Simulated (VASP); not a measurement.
# PtSO in VASP: settings compared, part 2 of 2

VASP 6.6.1. Earlier steps stand in the parts before.

## (6) Single point, PBE, non-collinear spin, zero start, spin-orbit coupling

INCAR

```
SYSTEM = PtSO
PREC = Accurate ; ENCUT = 520
EDIFF = 1E-6 ; ISMEAR = 0
SIGMA = 0.01 ; LREAL = .False.
LASPH = .True. ; NELM = 150
ALGO = Normal ; ISIF = 2
LWAVE = .False. ; LCHARG = .False.
MAGMOM = 0 0 0 0 0 0 0 0 0 ; LORBIT = 11
LSORBIT = .True. ; GGA_COMPAT = .False.
LORBMOM = .True. ; LMAXMIX = 4
LDIPOL = .True. ; IDIPOL = 3
DIPOL = 0.5 0.5 0.305 ; GGA = PE
NBANDS = 35
```

KPOINTS

```
regular mesh
0
Gamma
  9 9 1
  0 0 0
```

POSCAR

```
PtSO
1.0
    3.3419085959      0.0000000000      0.0000000000
   -1.6709542979      2.8941777412      0.0000000000
    0.0000000000      0.0000000000     29.5033824832
Pt O S
1 1 1
Direct
    0.3333333333      0.6666666667      0.3043150598
    0.6666666667      0.3333333333      0.3459200131
    0.6666666667      0.3333333333      0.2649142330
```

Potentials or basis: VASP PAW PBE potentials, release 64 (Pt, O, S).

Started as:

```sh
> cat potpaw_PBE.64/Pt/POTCAR potpaw_PBE.64/O/POTCAR potpaw_PBE.64/S/POTCAR > POTCAR
> mpirun -np 1 vasp_ncl > vasp.out
```

OUTCAR:

```text
SYSTEM = PtSO
   PREC = Accurate
   ENCUT = 520
   EDIFF = 1E-6
   ISMEAR = 0
   LREAL = .False.
   LASPH = .True.
   NELM = 150
   ISIF = 2
   LORBIT = 11
   LSORBIT = .True.
   GGA = PE

 ion  position               nearest neighbor table
   1  0.333  0.667  0.304-   3 2.25   3 2.25   3 2.25   2 2.29   2 2.29   2 2.29
   2  0.667  0.333  0.346-   1 2.29   1 2.29   1 2.29
   3  0.667  0.333  0.265-   1 2.25   1 2.25   1 2.25

  LATTYP: Found a hexagonal cell.
 ALAT       =     3.3419085959
 C/A-ratio  =     8.8283032395

  Lattice vectors:

 A1 = (   3.3419085959,   0.0000000000,   0.0000000000)
 A2 = (  -1.6709542979,   2.8941777412,   0.0000000000)
 A3 = (   0.0000000000,   0.0000000000,  29.5033824832)

Analysis of symmetry for initial positions (statically):
=====================================================================
 Subroutine PRICEL returns:
 Original cell was already a primitive cell.

 Routine SETGRP: Setting up the symmetry group for a
 hexagonal supercell.

 Subroutine GETGRP returns: Found  6 space group operations
 (whereof  6 operations were pure point group operations)
 out of a pool of 24 trial point group operations.

The static configuration has the point symmetry C_3v.

Analysis of symmetry for dynamics (positions and initial velocities):
=====================================================================
 Subroutine PRICEL returns:
 Original cell was already a primitive cell.

 Routine SETGRP: Setting up the symmetry group for a
 hexagonal supercell.

 Subroutine GETGRP returns: Found  6 space group operations
 (whereof  6 operations were pure point group operations)
 out of a pool of 24 trial point group operations.

The dynamic configuration has the point symmetry C_3v.

Analysis of structural, dynamic, and magnetic symmetry:
=====================================================================
 Subroutine PRICEL returns:
 Original cell was already a primitive cell.

 Routine SETGRP: Setting up the symmetry group for a
 hexagonal supercell.

 Subroutine GETGRP returns: Found  6 space group operations
 (whereof  6 operations were pure point group operations)
 out of a pool of 24 trial point group operations.

The overall configuration has the point symmetry C_3v.

 Subroutine INISYM returns: Found  6 space group operations
 (whereof  6 operations are pure point group operations),
 and found     1 'primitive' translations

----------------------------------------------------------------------------------------

                                     Primitive cell

  volume of cell :     285.3590

  direct lattice vectors                    reciprocal lattice vectors
     3.341908596  0.000000000  0.000000000     0.299230207  0.172760640  0.000000000
    -1.670954298  2.894177741  0.000000000     0.000000000  0.345521281  0.000000000
     0.000000000  0.000000000 29.503382483     0.000000000  0.000000000  0.033894419

  length of vectors
     3.341908596  3.341908596 29.503382483     0.345521281  0.345521281  0.033894419

  position of ions in fractional coordinates (direct lattice)
     0.333333333  0.666666667  0.304315060
[... 849 lines left out ...]
  --------------------------------------------------------------------------------------
  -------------------------------------------------------------------------------------
  Total        1.3202523      1.3202523      0.9237715      0.0000000      0.0000000      0.0000000
  in kB        7.4126919      7.4126919      5.1866099      0.0000000      0.0000000      0.0000000
  external PRESSURE =       6.6706645 kB  Pullay stress =       0.0000000 kB

 VOLUME and BASIS-vectors are now :
 -----------------------------------------------------------------------------
  energy-cutoff  :      520.00
  volume of cell :      285.36
      direct lattice vectors                 reciprocal lattice vectors
     3.341908596  0.000000000  0.000000000     0.299230207  0.172760640  0.000000000
    -1.670954298  2.894177741  0.000000000     0.000000000  0.345521281  0.000000000
     0.000000000  0.000000000 29.503382483     0.000000000  0.000000000  0.033894419

 POSITION                                       TOTAL-FORCE (eV/Angst)
 -----------------------------------------------------------------------------------
     -0.00000      1.92945      8.97832         0.000000      0.000000      0.374877
      1.67095      0.96473     10.20581        -0.000000     -0.000000      0.218027
      1.67095      0.96473      7.81587         0.000000      0.000000     -0.592904
 -----------------------------------------------------------------------------------
    total drift:                                0.000000     -0.000000     -0.000300

  FREE ENERGIE OF THE ION-ELECTRON SYSTEM (eV)
  ---------------------------------------------------
  free  energy   TOTEN  =       -14.5672127155 eV

  energy  without entropy=      -14.5672127155  energy(sigma->0) =      -14.56721272

 vacuum level on the upper side and lower side of the slab         3.368         0.250

 orbital moment (x)

 # of ion     p       d       tot
 ----------------------------------------
  1         0.000   0.000   0.000
  2         0.000   0.000   0.000
  3         0.000   0.000   0.000
 ----------------------------------------
            0.000   0.000   0.000

 orbital moment (y)

 # of ion     p       d       tot
 ----------------------------------------
  1         0.000   0.000   0.000
  2        -0.000   0.000  -0.000
  3        -0.000   0.000  -0.000
 ----------------------------------------
           -0.000   0.000   0.000

 orbital moment (z)

 # of ion     p       d       tot
 ----------------------------------------
  1         0.000   0.000   0.000
  2         0.000   0.000   0.000
  3         0.000   0.000   0.000
 ----------------------------------------
            0.000   0.000   0.000

 Spin-Orbit-Coupling matrix elements

 Ion:    1  E_soc:     -0.8068514
 l=   1
     0.0000000    -0.0306110    -0.0287706
    -0.0306110     0.0000000    -0.0306110
    -0.0287706    -0.0306110     0.0000000
 l=   2
     0.0000000    -0.0244646     0.0000000    -0.0244646    -0.0701806
    -0.0244646     0.0000000    -0.0624456    -0.0205027    -0.0244646
     0.0000000    -0.0624456     0.0000000    -0.0624456     0.0000000
    -0.0244646    -0.0205027    -0.0624456     0.0000000    -0.0244646
    -0.0701806    -0.0244646     0.0000000    -0.0244646     0.0000000
 l=   3
     0.0000000     0.0000000     0.0000000     0.0000000     0.0000000     0.0000000     0.0000000
     0.0000000     0.0000000     0.0000000     0.0000000     0.0000000     0.0000000     0.0000000
     0.0000000     0.0000000     0.0000000     0.0000000     0.0000000     0.0000000     0.0000000
     0.0000000     0.0000000     0.0000000     0.0000000     0.0000000     0.0000000     0.0000000
[... 29 lines left out ...]
 l=   2
     0.0000000     0.0000000     0.0000000     0.0000000     0.0000000
     0.0000000     0.0000000     0.0000000     0.0000000     0.0000000
     0.0000000     0.0000000     0.0000000     0.0000000     0.0000000
     0.0000000     0.0000000     0.0000000     0.0000000     0.0000000
     0.0000000     0.0000000     0.0000000     0.0000000     0.0000000
 l=   3
     0.0000000     0.0000000     0.0000000     0.0000000     0.0000000     0.0000000     0.0000000
     0.0000000     0.0000000     0.0000000     0.0000000     0.0000000     0.0000000     0.0000000
     0.0000000     0.0000000     0.0000000     0.0000000     0.0000000     0.0000000     0.0000000
     0.0000000     0.0000000     0.0000000     0.0000000     0.0000000     0.0000000     0.0000000
     0.0000000     0.0000000     0.0000000     0.0000000     0.0000000     0.0000000     0.0000000
     0.0000000     0.0000000     0.0000000     0.0000000     0.0000000     0.0000000     0.0000000
     0.0000000     0.0000000     0.0000000     0.0000000     0.0000000     0.0000000     0.0000000

 total charge

# of ion       s       p       d       tot
------------------------------------------
    1        0.656   0.719   7.991   9.366
    2        1.605   3.191   0.000   4.796
    3        1.359   2.238   0.000   3.597
--------------------------------------------------
tot          3.620   6.148   7.991  17.758

 magnetization (x)

# of ion       s       p       d       tot
------------------------------------------
    1        0.000   0.000   0.000   0.000
    2       -0.000   0.000   0.000   0.000
    3        0.000   0.000   0.000   0.000
--------------------------------------------------
tot          0.000   0.000   0.000   0.000

 magnetization (y)

# of ion       s       p       d       tot
------------------------------------------
    1        0.000   0.000   0.000   0.000
    2        0.000   0.000   0.000   0.000
    3        0.000   0.000   0.000   0.000
--------------------------------------------------
tot          0.000   0.000   0.000   0.000

 magnetization (z)

# of ion       s       p       d       tot
------------------------------------------
    1        0.000   0.000   0.000   0.000
    2        0.000   0.000   0.000   0.000
    3       -0.000   0.000   0.000  -0.000
--------------------------------------------------
tot         -0.000   0.000   0.000   0.000
```

It took 12 min on 1 thread of Intel Xeon 6975P-C (Granite Rapids), shared host; peak memory 1.2 GiB.

Results:

| Property | Result |
| --- | --- |
| Free energy | -14.5672 eV |
| Largest force | 0.593 eV/Å |
| Net moment | 0.00 μB per cell |
| Valence electrons inside the program's atomic spheres | Pt 9.37; O 4.80; S 3.60 |

Forces in eV/Å, atoms in the order of the input:
```
Pt   0.000  0.000  0.375
O    0.000  0.000  0.218
S    0.000  0.000 -0.593
```

Moments on the atoms (μB; x, y, z):
```
Pt  0.00 0.00 0.00
O   0.00 0.00 0.00
S   0.00 0.00 0.00
```

## (7) Summary

| level | spin | gap on the mesh (eV) | largest force (eV/Å) |
| --- | --- | --- | --- |
| PBE | off | 0.54 | 0.28 |
| r2SCAN | off | 0.68 | 0.04 |
| PBE | non-collinear, zero start, SOC | - | 0.59 |

Alike in all rows: task single point; potentials or basis VASP PAW PBE potentials, release 64 (Pt, O, S); cell as given; k mesh 9 × 9 × 1; cutoff (eV) 520; smearing gaussian 0.01 eV.

Caveats: spin-orbit coupling is left out, which moves the levels of the heavy elements (at least some runs); the PAW data sets were made with another functional, which shifts forces and pressure a little (at least some runs).

Total energies depend on the potentials used, so only differences within one code and one set of settings carry meaning.
